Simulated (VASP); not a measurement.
Set up this calculation in VASP 6.6.1, as the native input.

| Quantity | Value |
| --- | --- |
| Task | relaxation of cell and atoms |
| Functional | r2SCAN |
| Potentials or basis | VASP PAW PBE potentials, release 64 (Br) |
| Cutoff | 550 eV |
| k mesh | 7 × 7 × 7 |
| Occupations | fermi-dirac, width 0.1 eV |
| Spin | no spin polarisation |
| Dipole correction | no |
| Further INCAR settings | ALGO = Normal; EDIFF = 1e-07; IBRION = 2; EDIFFG = -0.02; NSW = 60; ISIF = 3 |

Br:

```xyz
1
Lattice="3.0600 0.0000 0.0000 0.0000 3.0600 0.0000 0.0000 0.0000 3.0600" Properties=species:S:1:pos:R:3 pbc="T T T"
Br    0.0000    0.0000    0.0000
```

The input as run:

POSCAR

```
Br
1.0
    3.0600000000      0.0000000000      0.0000000000
    0.0000000000      3.0600000000      0.0000000000
    0.0000000000      0.0000000000      3.0600000000
Br
1
Direct
    0.0000000000      0.0000000000      0.0000000000
```

INCAR.step1

```
PREC = Accurate
ENCUT = 550
ISMEAR = -1
SIGMA = 0.1
LREAL = F
LASPH = T
NELM = 120
GGA = PE
ALGO = Normal
EDIFF = 1E-5
LWAVE = T
LCHARG = F
GGA_COMPAT = F
IBRION = 2
ISIF = 3
EDIFFG = -0.005
NELMIN = 4
NSW = 100
```

INCAR.step2

```
PREC = Accurate
ENCUT = 550
EDIFF = 1E-7
ISMEAR = -1
SIGMA = 0.1
LREAL = F
LASPH = T
NELM = 120
ALGO = Normal
ISIF = 3
LWAVE = F
LCHARG = F
METAGGA = R2SCAN
LMIXTAU = T
IBRION = 2
NSW = 60
EDIFFG = -0.02
ISTART = 1
GGA_COMPAT = F
NELMIN = 4
```

KPOINTS

```
regular mesh
0
Gamma
  7 7 7
```

Potentials or basis: VASP PAW PBE potentials, release 64 (Br).

Run with:

```bash
$ cat potpaw_PBE.64/Br/POTCAR > POTCAR
$ cp INCAR.step1 INCAR
$ mpirun -np 1 vasp_std > vasp.out
$ cp INCAR.step2 INCAR
$ mpirun -np 1 vasp_std > vasp.out
```

Results of the run:

```json
{
 "Relaxed volume": "29.11 Å³/atom",
 "Relaxed cell": "a = 3.076 Å, b = 3.076 Å, c = 3.076 Å, α = 90.00°, β = 90.00°, γ = 90.00°",
 "Space group after relaxing (to 0.1 Å)": "Pm-3m (No. 221)",
 "Energy gained by relaxing": "1.0 meV/atom",
 "Ionic steps": "2",
 "Pressure after relaxing": "0.1 GPa",
 "Band gap on the k mesh": "zero (an odd number of electrons rules out a gap without spin polarisation)"
}
```

Caveat: the PAW data sets were made with another functional, which shifts forces and pressure a little; an odd number of electrons without spin polarisation forces a metal; a magnetic or distorted state may lie lower.

Wall time 25 s on 1 thread of Intel Xeon 8481C, on a shared host, peak memory 0.14 GiB.
